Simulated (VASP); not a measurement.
# Ga2AsP (P-4m2) in VASP: G0W0 quasiparticle levels with r2SCAN

Aim: the G0W0 quasiparticle levels of Ga2AsP with r2SCAN.

Everything below comes from runs of VASP 6.6.1. Logs are shortened: lines on timing, memory, paths and dates and some standing lists are left out, and cuts for length are marked.

## 1. The cell of the first run

The structure is tetragonal, space group P-4m2 (No. 115). The conventional cell has a = 3.931 Å, b = 3.931 Å, c = 5.553 Å, α = 90.00°, β = 90.00°, γ = 90.00°. P (site symmetry -4m2) has 4 Ga at 2.38 Å within 3.1 Å. Ga (site symmetry 2mm) has 2 P at 2.38 Å and 2 As at 2.43 Å within 3.1 Å. As (site symmetry -4m2) has 4 Ga at 2.43 Å within 3.2 Å.

## 2. G0W0 quasiparticle levels, r2SCAN

POSCAR reads:

```
Ga2AsP
1.0
    3.9313280001      0.0000000000      0.0000000000
    0.0000000000      3.9313280001      0.0000000000
    0.0000000000      0.0000000000      5.5531814488
P Ga As
1 2 1
Direct
    0.0000000000      0.0000000000      0.0000000000
    0.0000000000      0.5000000000      0.7585251815
    0.5000000000      0.0000000000      0.2414748185
    0.5000000000      0.5000000000      0.5000000000
```

INCAR.step1 reads:

```
SYSTEM = Ga2AsP
ALGO     = Normal         ! electronic algorithm
EDIFF    = 1E-8           ! SCF threshold, eV
ENCUT    = 500            ! plane-wave cutoff, eV
ISMEAR   = 0              ! smearing method
LASPH    = .True.         ! aspherical terms in the spheres
LCHARG   = .False.        ! write CHGCAR
LMIXTAU  = .True.       
LREAL    = .False.        ! projectors in reciprocal space
LWAVE    = .True.         ! write WAVECAR
METAGGA  = R2SCAN         ! meta-GGA
NELM     = 80             ! most SCF steps
PREC     = Accurate       ! precision mode
SIGMA    = 0.01           ! smearing width, eV
```

INCAR.step2 reads:

```
SYSTEM = Ga2AsP
ALGO     = Exact          ! electronic algorithm
EDIFF    = 1E-8           ! SCF threshold, eV
ENCUT    = 500            ! plane-wave cutoff, eV
ISMEAR   = 0              ! smearing method
ISTART   = 1            
LASPH    = .True.         ! aspherical terms in the spheres
LCHARG   = .False.        ! write CHGCAR
LMIXTAU  = .True.       
LOPTICS  = .True.         ! frequency-dependent dielectric function
LREAL    = .False.        ! projectors in reciprocal space
LWAVE    = .True.         ! write WAVECAR
METAGGA  = R2SCAN         ! meta-GGA
NBANDS   = 488            ! bands
NELM     = 1              ! most SCF steps
PREC     = Accurate       ! precision mode
SIGMA    = 0.01           ! smearing width, eV
```

INCAR.step3 reads:

```
SYSTEM = Ga2AsP
ALGO     = EVGW0          ! electronic algorithm
EDIFF    = 1E-8           ! SCF threshold, eV
ENCUT    = 500            ! plane-wave cutoff, eV
ENCUTGW  = 180.0          ! cutoff of the response function
ISMEAR   = 0              ! smearing method
ISTART   = 1            
LASPH    = .True.         ! aspherical terms in the spheres
LCHARG   = .False.        ! write CHGCAR
LMIXTAU  = .True.       
LREAL    = .False.        ! projectors in reciprocal space
LWAVE    = .False.        ! write WAVECAR
METAGGA  = R2SCAN         ! meta-GGA
NBANDS   = 488            ! bands
NBANDSGW = 26           
NELMGW   = 1            
NOMEGA   = 48             ! frequency points
PREC     = Accurate       ! precision mode
PRECFOCK = Fast         
SIGMA    = 0.01           ! smearing width, eV
```

KPOINTS reads:

```
k-points
0
Gamma
  4 4 4
  0 0 0
```

Potentials or basis: VASP PAW PBE potentials, release 64 (P_GW, Ga_d_GW, As_GW).

Launch:

```console
> cat potpaw_PBE.64/P_GW/POTCAR potpaw_PBE.64/Ga_d_GW/POTCAR potpaw_PBE.64/As_GW/POTCAR > POTCAR
> cp INCAR.step1 INCAR
> mpirun -np 1 vasp_std > vasp.out
> cp INCAR.step2 INCAR
> mpirun -np 1 vasp_std > vasp.out
> cp INCAR.step3 INCAR
> mpirun -np 1 vasp_std > vasp.out
```

OUTCAR:

```text
SYSTEM = Ga2AsP
   EDIFF = 1E-8
   ENCUT = 500
   ENCUTGW = 180.0
   ISMEAR = 0
   ISTART = 1
   LASPH = .True.
   LREAL = .False.
   METAGGA = R2SCAN
   NELMGW = 1
   PREC = Accurate
   PRECFOCK = Fast

 ion  position               nearest neighbor table
   1  0.000  0.000  0.000-   2 2.38   3 2.38   2 2.38   3 2.38
   2  0.000  0.500  0.759-   1 2.38   1 2.38   4 2.43   4 2.43
   3  0.500  0.000  0.241-   1 2.38   1 2.38   4 2.43   4 2.43
   4  0.500  0.500  0.500-   2 2.43   3 2.43   3 2.43   2 2.43

  LATTYP: Found a simple tetragonal cell.
 ALAT       =     3.9313280001
 C/A-ratio  =     1.4125459511

  Lattice vectors:

 A1 = (   3.9313280001,   0.0000000000,   0.0000000000)
 A2 = (   0.0000000000,   3.9313280001,   0.0000000000)
 A3 = (   0.0000000000,   0.0000000000,   5.5531814488)

Analysis of symmetry for initial positions (statically):
=====================================================================
 Subroutine PRICEL returns:
 Original cell was already a primitive cell.

 Routine SETGRP: Setting up the symmetry group for a
 simple tetragonal supercell.

 Subroutine GETGRP returns: Found  8 space group operations
 (whereof  8 operations were pure point group operations)
 out of a pool of 16 trial point group operations.

The static configuration has the point symmetry D_2d.

Analysis of symmetry for dynamics (positions and initial velocities):
=====================================================================
 Subroutine PRICEL returns:
 Original cell was already a primitive cell.

 Routine SETGRP: Setting up the symmetry group for a
 simple tetragonal supercell.

 Subroutine GETGRP returns: Found  8 space group operations
 (whereof  8 operations were pure point group operations)
 out of a pool of 16 trial point group operations.

The dynamic configuration has the point symmetry D_2d.

 Subroutine INISYM returns: Found  8 space group operations
 (whereof  8 operations are pure point group operations),
 and found     1 'primitive' translations

----------------------------------------------------------------------------------------

                                     Primitive cell

  volume of cell :      85.8263

  direct lattice vectors                    reciprocal lattice vectors
     3.931328000  0.000000000  0.000000000     0.254366972  0.000000000  0.000000000
     0.000000000  3.931328000  0.000000000     0.000000000  0.254366972  0.000000000
     0.000000000  0.000000000  5.553181449     0.000000000  0.000000000  0.180076954

  length of vectors
     3.931328000  3.931328000  5.553181449     0.254366972  0.254366972  0.180076954

  position of ions in fractional coordinates (direct lattice)
     0.000000000  0.000000000  0.000000000
     0.000000000  0.500000000  0.758525181
     0.500000000  0.000000000  0.241474819
     0.500000000  0.500000000  0.500000000

  ion indices of the primitive-cell ions
   primitive index   ion index
                 1           1
                 2           2
                 3           3
                 4           4

----------------------------------------------------------------------------------------

 KPOINTS: k-points

Automatic generation of k-mesh.
 Grid dimensions read from file:
 generate k-points for:    4    4    4

 Generating k-lattice:

  Cartesian coordinates                     Fractional coordinates (reciprocal lattice)
     0.063591743  0.000000000  0.000000000     0.250000000  0.000000000  0.000000000
     0.000000000  0.063591743  0.000000000     0.000000000  0.250000000  0.000000000
     0.000000000  0.000000000  0.045019238     0.000000000  0.000000000  0.250000000

  Length of vectors
     0.063591743  0.063591743  0.045019238

  Shift w.r.t. Gamma in fractional coordinates (k-lattice)
     0.000000000  0.000000000  0.000000000

 Subroutine IBZKPT returns following result:
 ===========================================

 Found     18 irreducible k-points:

 Following reciprocal coordinates:
            Coordinates               Weight
  0.000000  0.000000  0.000000      1.000000
  0.250000  0.000000  0.000000      4.000000
  0.500000  0.000000  0.000000      2.000000
  0.250000  0.250000  0.000000      4.000000
  0.500000  0.250000  0.000000      4.000000
  0.500000  0.500000  0.000000      1.000000
[... 10 lines left out ...]
  0.500000  0.250000  0.500000      4.000000
  0.500000  0.500000  0.500000      1.000000
   k-points           NKPTS =     18   k-points in BZ     NKDIM =     64   number of bands    NBANDS=    488
   number of dos      NEDOS =    301   number of ions     NIONS =      4
   total plane-waves  NPLWV =  36000
   dimension x,y,z NGX =    30 NGY =   30 NGZ =   40
   dimension x,y,z NGXF=    60 NGYF=   60 NGZF=   80
   ions per type =               1   2   1
   NGX,Y,Z   is equivalent  to a cutoff of  12.69, 12.69, 11.97 a.u.
   NGXF,Y,Z  is equivalent  to a cutoff of  25.37, 25.37, 23.95 a.u.
 SYSTEM =  Ga2AsP
   PREC   = accura    normal or accurate (medium, high low for compatibility)
   ISTART =      1    job   : 0-new  1-cont  2-samecut
   ICHARG =      0    charge: 1-file 2-atom 10-const
   ISPIN  =      1    spin polarized calculation?
   LNONCOLLINEAR =      F non collinear calculations
   LSORBIT =      F    spin-orbit coupling
   LASPH  =      T    aspherical Exc in radial PAW
   ENCUT  =  500.0 eV  36.75 Ry    6.06 a.u.   7.17  7.17 10.12*2*pi/ulx,y,z
   NELM   =     60;   NELMIN=  2; NELMDL=  0     # of ELM steps
   EDIFF  = 0.1E-07   stopping-criterion for ELM
   LREAL  =      F    real-space projection
   EDIFFG = 0.1E-06   stopping-criterion for IOM
   NSW    =      0    number of steps for IOM
   IBRION =     -1    ionic relax: 0-MD 1-quasi-New 2-CG
   NFREE  =      0    steps in history (QN), initial steepest desc. (CG)
   ISIF   =      0    stress and relaxation
   ISYM   =      3    0-nonsym 1-usesym 2-fastsym
   POTIM  = 0.5000    time-step for ionic-motion
   TEBEG  =    0.0;   TEEND  =   0.0 temperature during run
   PSTRESS=    0.0 pullay stress
   NELECT =      36.0000    total number of electrons
   NUPDOWN=      -1.0000    fix difference up-down
   EMIN   =  10.00;   EMAX   =-10.00  energy-range for DOS
   EFERMI =   0.00;   METHOD = LEGACY
   ISMEAR =     0;   SIGMA  =   0.01  broadening in eV -4-tet -1-fermi 0-gaus
   EFERMI_NEDOS =   21; number of points for ismear=-14 and -15
   IALGO  =     38    algorithm
   IMIX   =      4    mixing-type and parameters
     AMIX     =   0.40;   BMIX     =  1.00
     AMIX_MAG =   1.60;   BMIX_MAG =  1.00
  volume/ion in A,a.u.               =      21.46       144.80
  Fermi-wavevector in a.u.,A,eV,Ry     =   1.225469  2.315800 20.432866  1.501773
  Thomas-Fermi vector in A             =   2.360505
   LORBIT       =      0    0 simple, 1 ext, 2 COOP (PROOUT), +10 PAW based schemes
   METAGGA = R2SCAN    functional components
   LHFCALC =     T    Hartree Fock is set to
   PRECFOCK=fast      Normal, Fast or Accurate (Low or Medium for compatibility)
   ENCUT4O =  -1.0   cutoff for four orbital integrals eV
   NKREDX  =     1    reduce k-point grid by
   NKREDY  =     1    reduce k-point grid by
   NKREDZ  =     1    reduce k-point grid by
   AEXX    =    1.0000 exact exchange contribution
   HFSCREEN=    0.0000 screening length (either q_TF or 0.3 A-1)
   HFSCREENC=   0.0000 screening length for correlation (either q_TF or 0.3 A-1)
   ENCUTFOCK=  -1.0 apply spherical cutoff to Coloumb kernel
   IVDW    =     0    specifies the selected vdW correction
   LEPSILON=     F    determine dielectric tensor
   LRPA    =     F    only Hartree local field effects (RPA)
   LRPAFORCE           =     F    calculate RPA forces
   ENCUTGW             = 180.0    cutoff for response function in eV
   ENCUTGWSOFT         = 144.0    soft cutoff for Coulomb kernel in GW response function in eV
   ENCUTLF             =  -1.0    cutoff for local field effects
   NELMGW              =     1    number of iterations in solving QP/BSE equation
   NELMHF              =     1    number of iterations in the inner HF iteration
   NKREDLFX            =     1    NKREDLFY  =   1   NKREDLFZ  =   1
 non-spin polarized calculation
 Gauss-broadening in eV      SIGMA  =   0.01
  energy-cutoff  :      500.00
  volume of cell :       85.83
 maximum number of plane-waves:      2212
 NGX is ok and might be reduce to    30
  NGX = 16; NGY = 16; NGZ = 24
   NGX = 15   NGY = 15   NGZ = 21
 maximum number of plane-waves:       484

 QP shifts <psi_nk| G(iteration)W_0 |psi_nk>: iteration 1
 for sc-GW calculations column KS-energies equals QP-energies in previous step
 and V_xc(KS)=  KS-energies - (<T + V_ion + V_H > + <T+V_H+V_ion>^1  + <V_x>^1)

 k-point   1 :       0.0000    0.0000    0.0000
  band No.  KS-energies  QP-energies   sigma(KS)   V_xc(KS)     V^pw_x(r,r')   Z            occupation Imag(sigma)

      1     -11.3782     -12.9755     -24.6244     -22.2766     -34.4564       0.6804       2.0000       0.2234
      2     -11.2569     -12.9610     -25.1918     -22.7046     -35.1226       0.6852       2.0000       0.1872
      3     -11.2569     -12.9610     -25.1918     -22.7046     -35.1226       0.6852       2.0000       0.1872
      4     -11.2526     -12.9435     -25.1701     -22.7052     -35.0907       0.6860       2.0000       0.1864
      5     -11.1958     -12.9322     -25.3302     -22.8255     -35.2838       0.6933       2.0000       0.1823
      6     -11.1958     -12.9322     -25.3302     -22.8255     -35.2838       0.6933       2.0000       0.1823
[... 18 lines left out ...]
     25      12.6515      12.3302      -8.0384      -7.6233      -2.6912       0.7742       0.0000      -0.2673
     26      14.0598      14.0671     -10.2366     -10.2462      -4.8540       0.7556       0.0000      -0.2834

 k-point   2 :       0.2500    0.0000    0.0000
  band No.  KS-energies  QP-energies   sigma(KS)   V_xc(KS)     V^pw_x(r,r')   Z            occupation Imag(sigma)

      1     -11.3654     -12.9634     -24.6350     -22.2864     -34.4711       0.6804       2.0000       0.2240
      2     -11.2939     -12.9577     -24.9332     -22.5034     -34.8168       0.6847       2.0000       0.2040
      3     -11.2476     -12.9540     -25.2123     -22.7232     -35.1473       0.6856       2.0000       0.1869
      4     -11.2399     -12.9378     -25.2002     -22.7286     -35.1246       0.6870       2.0000       0.1849
      5     -11.2112     -12.9347     -25.2727     -22.7760     -35.2098       0.6903       2.0000       0.1806
      6     -11.2044     -12.9360     -25.3088     -22.8076     -35.2599       0.6923       2.0000       0.1835
[... 468 lines left out ...]
     25      12.1364      12.0296     -10.0182      -9.8765      -4.7958       0.7536       0.0000      -0.2330
     26      12.2502      12.1078     -10.2224     -10.0323      -4.7977       0.7490       0.0000      -0.2516

 k-point  18 :       0.5000    0.5000    0.5000
  band No.  KS-energies  QP-energies   sigma(KS)   V_xc(KS)     V^pw_x(r,r')   Z            occupation Imag(sigma)

      1     -11.3710     -12.9736     -24.6259     -22.2698     -34.4568       0.6802       2.0000       0.2224
      2     -11.3616     -12.9682     -24.6704     -22.3083     -34.5304       0.6802       2.0000       0.2263
      3     -11.2270     -12.9503     -25.2730     -22.7717     -35.2122       0.6890       2.0000       0.1807
      4     -11.2099     -12.9352     -25.2847     -22.7857     -35.2279       0.6904       2.0000       0.1791
      5     -11.1976     -12.9087     -25.2765     -22.7979     -35.2152       0.6903       2.0000       0.1809
      6     -11.1976     -12.9087     -25.2765     -22.7979     -35.2152       0.6903       2.0000       0.1809
[... 18 lines left out ...]
     25      10.3916      10.2382      -9.3904      -9.1903      -4.6532       0.7666       0.0000      -0.1516
     26      10.3916      10.2382      -9.3904      -9.1903      -4.6532       0.7666       0.0000      -0.1516
```

It took 66 min on 1 thread of Intel Xeon Platinum 8559C (Emerald Rapids), shared host; peak memory 2.1 GiB.

Results:

- Quasiparticle gap: 1.91 eV
- Least direct quasiparticle gap: 2.08 eV
- Band gap of the starting levels on the mesh: 1.54 eV
- Least direct gap of the starting levels on the mesh: 1.55 eV

Caveat: the k points lie up to 0.40 Å⁻¹ apart; bands, screening cutoff and mesh are small and nothing is extrapolated, so the quasiparticle values aren't converged.
